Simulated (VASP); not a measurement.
# Ti36B (a cell with a defect) in VASP: single point with PBE

Aim: the single point of Ti36B (a cell with a defect) with PBE.

Everything below comes from runs of VASP 6.6.1. Logs are shortened: lines on timing, memory, paths and dates and some standing lists are left out, and cuts for length are marked.

## (1) The cell of the first run

The cell holds a defect, 37 atoms: a = 8.818 Å, b = 8.818 Å, c = 9.297 Å, α = 90.00°, β = 90.00°, γ = 120.00°.

## (2) Single point, PBE

INCAR reads:

```
  PREC = Accurate
  ENCUT = 420
  EDIFF = 1E-6
  ISMEAR = 1
  SIGMA = 0.1
  LREAL = Auto
  LASPH = True
  NELM = 120
  ALGO = Normal
  ISIF = 2
  LWAVE = False
  LCHARG = False
  GGA = PE
  NBANDS = 242
  GGA_COMPAT = False
```

KPOINTS reads:

```
Automatic mesh
0
Gamma
  1 1 1
```

POSCAR reads:

```
Ti36B
1.0
    8.8180724700      0.0000000900      0.0000000000
   -4.4090363100      7.6366747300      0.0000000000
    0.0000000000      0.0000000000      9.2970418700
Ti B
36 1
Direct
    0.1092422115      0.2197790334      0.1288919655
    0.2016785960      0.0763544347      0.3855613485
    0.1049092230      0.2194749744      0.6250826963
    0.2225300449      0.1121147633      0.8734550316
    0.1122091321      0.5556371248      0.1212826634
    0.2124303300      0.4556594465      0.3862771675
    0.1115717942      0.5560805115      0.6322039937
    0.2289084553      0.4387054704      0.8755981864
    0.1110708174      0.8881377340      0.1201052997
    0.2204298123      0.7738791017      0.3797767128
    0.1096701493      0.8866992807      0.6313883579
    0.2260765036      0.7783034095      0.8764478115
    0.4407996821      0.2271513482      0.1210091356
    0.5560312176      0.1117694520      0.3748713891
    0.4410021919      0.2268140286      0.6224651971
    0.5551568536      0.1123904029      0.8741879529
    0.4481374033      0.5588119320      0.1291091314
    0.5912282545      0.4662673314      0.3856505166
    0.4483113224      0.5630021065      0.6251458347
    0.5552955161      0.4449900081      0.8735407578
    0.4434076935      0.8917633919      0.1223781732
    0.5607560147      0.7894938783      0.3768433066
    0.4445713626      0.8926391657      0.6245945841
    0.5536390157      0.7754347487      0.8763552014
    0.7761492957      0.2243634816      0.1224187237
    0.8785683324      0.1071057692      0.3768121139
    0.7750856088      0.2230977474      0.6246043721
    0.8920279419      0.1138271500      0.8762977637
    0.7798443492      0.5568259852      0.1202189918
    0.8937889142      0.4471549516      0.3797947830
    0.7811703946      0.5580553160      0.6314217019
    0.8890868062      0.4412043251      0.8765098742
    0.7772624085      0.8906470644      0.1211989809
    0.8900731320      0.7776904386      0.3794140168
    0.7763682682      0.8912783601      0.6263537458
    0.8899984740      0.7775154933      0.8753460632
    0.3405802830      0.3269806634      0.3051184495
```

Potentials or basis: VASP PAW PBE potentials, release 64 (Ti_sv, B).

Started as:

```bash
$ cat potpaw_PBE.64/Ti_sv/POTCAR potpaw_PBE.64/B/POTCAR > POTCAR
$ mpirun -np 1 vasp_gam > vasp.out
```

OUTCAR:

```text
PREC = Accurate
   ENCUT = 420
   EDIFF = 1E-6
   ISMEAR = 1
   LREAL = Auto
   LASPH = True
   NELM = 120
   ISIF = 2
   GGA = PE

 ion  position               nearest neighbor table
   1  0.109  0.220  0.129-  37 2.41  28 2.88   8 2.89  13 2.89  26 2.90   4 2.91  33 2.92
   2  0.202  0.076  0.386-  37 2.06  34 2.69  11 2.71  10 2.75   9 2.86  15 2.87   3 2.89
   3  0.105  0.219  0.625-  28 2.85   6 2.86   8 2.87   4 2.88  26 2.88   2 2.89  35 2.90
   4  0.223  0.112  0.873-  11 2.83  13 2.84   8 2.85   9 2.86  15 2.87   3 2.88   1 2.91
   5  0.112  0.556  0.121-  12 2.84  32 2.84   8 2.90   6 2.90
   6  0.212  0.456  0.386-  37 2.10   7 2.76  10 2.77  30 2.77  19 2.86   3 2.86   5 2.90
   7  0.112  0.556  0.632-   6 2.76  12 2.83  32 2.84  30 2.88  10 2.88   8 2.89
   8  0.229  0.439  0.876-  20 2.85   4 2.85   3 2.87  19 2.87   7 2.89   1 2.89  17 2.89   5 2.90
                            24 2.92  28 2.92
   9  0.111  0.888  0.120-  36 2.83  12 2.84   2 2.86   4 2.86  21 2.91
  10  0.220  0.774  0.380-   2 2.75   6 2.77  23 2.85   7 2.88  30 2.88  11 2.90
  11  0.110  0.887  0.631-   2 2.71  36 2.82   4 2.83  12 2.85  34 2.88  10 2.90  31 2.90
  12  0.226  0.778  0.876-  21 2.83   7 2.83   5 2.84   9 2.84  11 2.85  23 2.88  24 2.90
  13  0.441  0.227  0.121-  37 2.29  20 2.84   4 2.84  16 2.89   1 2.89  17 2.89
  14  0.556  0.112  0.375-  27 2.86  23 2.86  22 2.86  26 2.86  21 2.89  25 2.89  15 2.90
  15  0.441  0.227  0.622-  20 2.87   4 2.87  18 2.87   2 2.87  14 2.90  16 2.92
  16  0.555  0.112  0.874-  21 2.86  25 2.86  23 2.86  27 2.86  13 2.89  15 2.92
  17  0.448  0.559  0.129-  37 2.41  24 2.87   8 2.89  13 2.89  22 2.90  20 2.91  33 2.92
  18  0.591  0.466  0.386-  37 2.06  34 2.69  31 2.71  30 2.76  29 2.86  15 2.87  19 2.89
  19  0.448  0.563  0.625-  24 2.84   6 2.86   8 2.87  20 2.88  22 2.88  18 2.89  35 2.89
  20  0.555  0.445  0.874-  31 2.84  13 2.84   8 2.85  29 2.86  15 2.87  19 2.88  17 2.91
  21  0.443  0.892  0.122-  12 2.83  16 2.86  24 2.87  14 2.89  22 2.90   9 2.91
  22  0.561  0.789  0.377-  26 2.80  35 2.85  23 2.85  14 2.86  19 2.88  33 2.90  17 2.90  21 2.90

  23  0.445  0.893  0.625-  10 2.85  22 2.85  14 2.86  16 2.86  12 2.88  24 2.91  27 2.91
  24  0.554  0.775  0.876-  19 2.84  33 2.85  21 2.87  17 2.87  35 2.88  12 2.90  23 2.91   8 2.92

  25  0.776  0.224  0.122-  32 2.82  16 2.86  28 2.87  14 2.89  26 2.90  29 2.92
  26  0.879  0.107  0.377-  22 2.80  35 2.85  27 2.85  14 2.86   3 2.88  33 2.90  25 2.90   1 2.90

  27  0.775  0.223  0.625-  30 2.85  26 2.85  14 2.86  16 2.86  32 2.87  28 2.91  23 2.91
  28  0.892  0.114  0.876-  33 2.84   3 2.85  25 2.87   1 2.88  35 2.88  32 2.90  27 2.91   8 2.92

  29  0.780  0.557  0.120-  36 2.83  32 2.84  18 2.86  20 2.86  25 2.92
  30  0.894  0.447  0.380-  18 2.76   6 2.77  27 2.85   7 2.88  10 2.88  31 2.90
  31  0.781  0.558  0.631-  18 2.71  36 2.82  20 2.84  32 2.85  34 2.88  30 2.90  11 2.90
  32  0.889  0.441  0.877-  25 2.82   7 2.84   5 2.84  29 2.84  31 2.85  27 2.87  28 2.90
  33  0.777  0.891  0.121-  28 2.84  24 2.85  36 2.86  26 2.90  22 2.90  17 2.92   1 2.92
  34  0.890  0.778  0.379-  18 2.69   2 2.69  35 2.88  11 2.88  31 2.88
  35  0.776  0.891  0.626-  22 2.85  26 2.85  34 2.88  28 2.88  24 2.88  19 2.89  36 2.89   3 2.90

  36  0.890  0.778  0.875-  31 2.82  11 2.82  29 2.83   9 2.83  33 2.86  35 2.89
  37  0.341  0.327  0.305-   2 2.06  18 2.06   6 2.10  13 2.29   1 2.41  17 2.41

  LATTYP: Found a hexagonal cell.
 ALAT       =     8.8180724700
 C/A-ratio  =     1.0543167911

  Lattice vectors:

 A1 = (   8.8180724700,   0.0000000900,   0.0000000000)
 A2 = (  -4.4090363100,   7.6366747300,   0.0000000000)
 A3 = (   0.0000000000,   0.0000000000,   9.2970418700)

Analysis of symmetry for initial positions (statically):
=====================================================================
 Subroutine PRICEL returns:
 Original cell was already a primitive cell.

 Routine SETGRP: Setting up the symmetry group for a
 hexagonal supercell.

 Subroutine GETGRP returns: Found  1 space group operations
 (whereof  1 operations were pure point group operations)
 out of a pool of 24 trial point group operations.

The static configuration has the point symmetry C_1 .

Analysis of symmetry for dynamics (positions and initial velocities):
=====================================================================
 Subroutine PRICEL returns:
 Original cell was already a primitive cell.

 Routine SETGRP: Setting up the symmetry group for a
 hexagonal supercell.

 Subroutine GETGRP returns: Found  1 space group operations
 (whereof  1 operations were pure point group operations)
 out of a pool of 24 trial point group operations.

The dynamic configuration has the point symmetry C_1 .

 Subroutine INISYM returns: Found  1 space group operations
 (whereof  1 operations are pure point group operations),
 and found     1 'primitive' translations

----------------------------------------------------------------------------------------

                                     Primitive cell

  volume of cell :     626.0698

  direct lattice vectors                    reciprocal lattice vectors
     8.818072470  0.000000090  0.000000000     0.113403467  0.065473524  0.000000000
    -4.409036310  7.636674730  0.000000000    -0.000000001  0.130947046  0.000000000
     0.000000000  0.000000000  9.297041870     0.000000000  0.000000000  0.107561095

  length of vectors
     8.818072470  8.818072472  9.297041870     0.130947046  0.130947046  0.107561095

  position of ions in fractional coordinates (direct lattice)
     0.109242212  0.219779033  0.128891966
     0.201678596  0.076354435  0.385561348
     0.104909223  0.219474974  0.625082696
     0.222530045  0.112114763  0.873455032
     0.112209132  0.555637125  0.121282663
     0.212430330  0.455659447  0.386277167
[... 29 lines left out ...]
     0.889998474  0.777515493  0.875346063
     0.340580283  0.326980663  0.305118450

  ion indices of the primitive-cell ions
   primitive index   ion index
                 1           1
                 2           2
                 3           3
                 4           4
                 5           5
                 6           6
[... 29 lines left out ...]
                36          36
                37          37

----------------------------------------------------------------------------------------

 KPOINTS: Automatic mesh

Automatic generation of k-mesh.
 Grid dimensions read from file:
 generate k-points for:    1    1    1

 Generating k-lattice:

  Cartesian coordinates                     Fractional coordinates (reciprocal lattice)
     0.113403467  0.065473524  0.000000000     1.000000000  0.000000000  0.000000000
    -0.000000001  0.130947046  0.000000000     0.000000000  1.000000000  0.000000000
     0.000000000  0.000000000  0.107561095     0.000000000  0.000000000  1.000000000

  Length of vectors
     0.130947046  0.130947046  0.107561095

  Shift w.r.t. Gamma in fractional coordinates (k-lattice)
     0.000000000  0.000000000  0.000000000

 Subroutine IBZKPT returns following result:
 ===========================================

 Found      1 irreducible k-points:

 Following reciprocal coordinates:
            Coordinates               Weight
  0.000000  0.000000  0.000000      1.000000
   k-points           NKPTS =      1   k-points in BZ     NKDIM =      1   number of bands    NBANDS=    242
   number of dos      NEDOS =    301   number of ions     NIONS =     37
   total plane-waves  NPLWV = 230400
   dimension x,y,z NGX =    60 NGY =   60 NGZ =   64
   dimension x,y,z NGXF=   120 NGYF=  120 NGZF=  128
   ions per type =              36   1
   NGX,Y,Z   is equivalent  to a cutoff of  11.31, 11.31, 11.44 a.u.
   NGXF,Y,Z  is equivalent  to a cutoff of  22.62, 22.62, 22.89 a.u.
 SYSTEM =  unknown system
   PREC   = accura    normal or accurate (medium, high low for compatibility)
   ISTART =      0    job   : 0-new  1-cont  2-samecut
   ICHARG =      2    charge: 1-file 2-atom 10-const
   ISPIN  =      1    spin polarized calculation?
   LNONCOLLINEAR =      F non collinear calculations
   LSORBIT =      F    spin-orbit coupling
   LASPH  =      T    aspherical Exc in radial PAW
   ENCUT  =  420.0 eV  30.87 Ry    5.56 a.u.  14.74 14.74 15.54*2*pi/ulx,y,z
   NELM   =    120;   NELMIN=  2; NELMDL= -5     # of ELM steps
   EDIFF  = 0.1E-05   stopping-criterion for ELM
   LREAL  =      T    real-space projection
   EDIFFG = 0.1E-04   stopping-criterion for IOM
   NSW    =      0    number of steps for IOM
[... 5 lines left out ...]
   TEBEG  =    0.0;   TEEND  =   0.0 temperature during run
   PSTRESS=    0.0 pullay stress
   NELECT =     435.0000    total number of electrons
   NUPDOWN=      -1.0000    fix difference up-down
   EMIN   =  10.00;   EMAX   =-10.00  energy-range for DOS
   EFERMI =   0.00;   METHOD = LEGACY
   ISMEAR =     1;   SIGMA  =   0.10  broadening in eV -4-tet -1-fermi 0-gaus
   EFERMI_NEDOS =   21; number of points for ismear=-14 and -15
   IALGO  =     38    algorithm
   IMIX   =      4    mixing-type and parameters
     AMIX     =   0.40;   BMIX     =  1.00
     AMIX_MAG =   1.60;   BMIX_MAG =  1.00
  volume/ion in A,a.u.               =      16.92       114.19
  Fermi-wavevector in a.u.,A,eV,Ry     =   1.449986  2.740075 28.605678  2.102458
  Thomas-Fermi vector in A             =   2.567649
   LORBIT       =      0    0 simple, 1 ext, 2 COOP (PROOUT), +10 PAW based schemes
   GGA     = PE    functional components
   LHFCALC =     F    Hartree Fock is set to
   AEXX    =    0.0000 exact exchange contribution
   IVDW    =     0    specifies the selected vdW correction
   LEPSILON=     F    determine dielectric tensor
   LRPA    =     F    only Hartree local field effects (RPA)
 non-spin polarized calculation
 Methfessel and Paxton  Order N= 1 SIGMA  =   0.10
  energy-cutoff  :      420.00
  volume of cell :      626.07
 maximum number of plane-waves:      6103
 NGX is ok and might be reduce to    60

 number of electron     434.9999999 magnetization

 Free energy of the ion-electron system (eV)
  ---------------------------------------------------
  ext. energy  EPLUGINS =         0.00000000
  ---------------------------------------------------
  free energy    TOTEN  =      -288.78050106 eV

  energy without entropy =     -288.80864627  energy(sigma->0) =     -288.78988280

 E-fermi :   8.3210     XC(G=0): -11.5441

 val. band max:        8.2061305692   @ k =   0.0000   0.0000   0.0000
 cond. band min:       8.3294858432   @ k =   0.0000   0.0000   0.0000
 fundamental gap:      0.1233552739
 Fermi energy:         8.3209785434

 k-point     1 :       0.0000    0.0000    0.0000
  band No.  band energies     occupation
      1     -48.4535      2.00000
      2     -48.4155      2.00000
      3     -48.3938      2.00000
      4     -48.3743      2.00000
      5     -48.3662      2.00000
      6     -48.3658      2.00000
[... 221 lines left out ...]
    228       8.9168     -0.00000
    229       8.9819     -0.00000
 [bands above 229 left out]

------------------------ aborting loop because EDIFF is reached ----------------------------------------

  FORCE on cell =-STRESS in cart. coord.  units (eV):
  Direction    XX          YY          ZZ          XY          YZ          ZX
  --------------------------------------------------------------------------------------
  -------------------------------------------------------------------------------------
  Total        0.9299862      4.7247402     -4.9885741      3.0829766      1.1890000     -1.9968628
  in kB        2.3799307     12.0910987    -12.7662771      7.8896560      3.0427738     -5.1101784
  external PRESSURE =       0.5682508 kB  Pullay stress =       0.0000000 kB

 VOLUME and BASIS-vectors are now :
 -----------------------------------------------------------------------------
  energy-cutoff  :      420.00
  volume of cell :      626.07
      direct lattice vectors                 reciprocal lattice vectors
     8.818072470  0.000000090  0.000000000     0.113403467  0.065473524  0.000000000
    -4.409036310  7.636674730  0.000000000    -0.000000001  0.130947046  0.000000000
     0.000000000  0.000000000  9.297041870     0.000000000  0.000000000  0.107561095

 POSITION                                       TOTAL-FORCE (eV/Angst)
 -----------------------------------------------------------------------------------
     -0.00571      1.67838      1.19831         0.112948      0.014611      0.102594
      1.44177      0.58309      3.58458        -0.122413      0.437926      0.460741
     -0.04258      1.67606      5.81142        -0.073940      0.013090      0.273892
      1.46797      0.85618      8.12055         0.016718     -0.042526      0.007435
     -1.46036      4.24322      1.12757         0.052056     -0.030209      0.187126
     -0.13579      3.47972      3.59123         0.329782     -0.188999      0.457878
[... 29 lines left out ...]
      4.41998      5.93763      8.13813         0.025457     -0.016982     -0.032781
      1.56159      2.49705      2.83670         0.037856     -0.021073     -2.374031
 -----------------------------------------------------------------------------------
    total drift:                                0.006692     -0.001147     -0.003288

  FREE ENERGIE OF THE ION-ELECTRON SYSTEM (eV)
  ---------------------------------------------------
  free  energy   TOTEN  =      -288.7805010608 eV

  energy  without entropy=     -288.8086462749  energy(sigma->0) =     -288.78988280
```

Wall time 8.9 min (1 thread of Intel Xeon (Emerald Rapids), shared host); peak memory 0.53 GiB.

What came out:

```yaml
Free_energy: -288.7805 eV
Pressure: 0.1 GPa
Largest_force: 2.374 eV/Å
Band_gap_on_the_k_mesh: zero (an odd number of electrons rules out a gap without spin polarisation)
```

Forces in eV/Å, atoms in the order of the input:
```
Ti   0.113  0.015  0.103
Ti  -0.122  0.438  0.461
Ti  -0.074  0.013  0.274
Ti   0.017 -0.043  0.007
Ti   0.052 -0.030  0.187
Ti   0.330 -0.189  0.458
Ti  -0.063  0.036  0.072
Ti  -0.091  0.052  0.054
Ti   0.032 -0.055  0.183
Ti  -0.030  0.032 -0.159
Ti  -0.010 -0.075  0.072
Ti  -0.001 -0.034 -0.001
Ti   0.060 -0.039 -0.140
Ti  -0.074  0.043 -0.144
Ti   0.082 -0.049  0.178
Ti   0.040 -0.024 -0.032
Ti   0.041 -0.106  0.104
Ti  -0.436 -0.114  0.459
Ti  -0.047  0.060  0.277
Ti   0.048  0.008  0.007
Ti   0.057 -0.004  0.018
Ti  -0.038 -0.012 -0.061
Ti  -0.024 -0.002  0.006
Ti   0.011  0.085  0.046
Ti   0.029 -0.049  0.018
Ti  -0.009  0.041 -0.064
Ti  -0.009  0.024  0.006
Ti  -0.061 -0.050  0.045
Ti   0.056 -0.004  0.179
Ti  -0.043  0.017 -0.160
Ti   0.053  0.046  0.072
Ti   0.028  0.022 -0.001
Ti   0.030 -0.019  0.067
Ti  -0.010  0.007 -0.178
Ti   0.001  0.001 -0.004
Ti   0.025 -0.017 -0.033
B    0.038 -0.021 -2.374
```

Levels at points of the mesh, in eV from the Fermi level:
```csv
k point,band 215,band 216,band 217,band 218,band 219,band 220
"(0.00, 0.00, 0.00)",-0.14,-0.12,-0.11,0.01,0.08,0.14
```

Caveat: the k points lie up to 0.82 Å⁻¹ apart, too coarse for converged energies and pressures of a metal.

The gap in the log of VASP goes by the Fermi energy; the results here count the filled bands.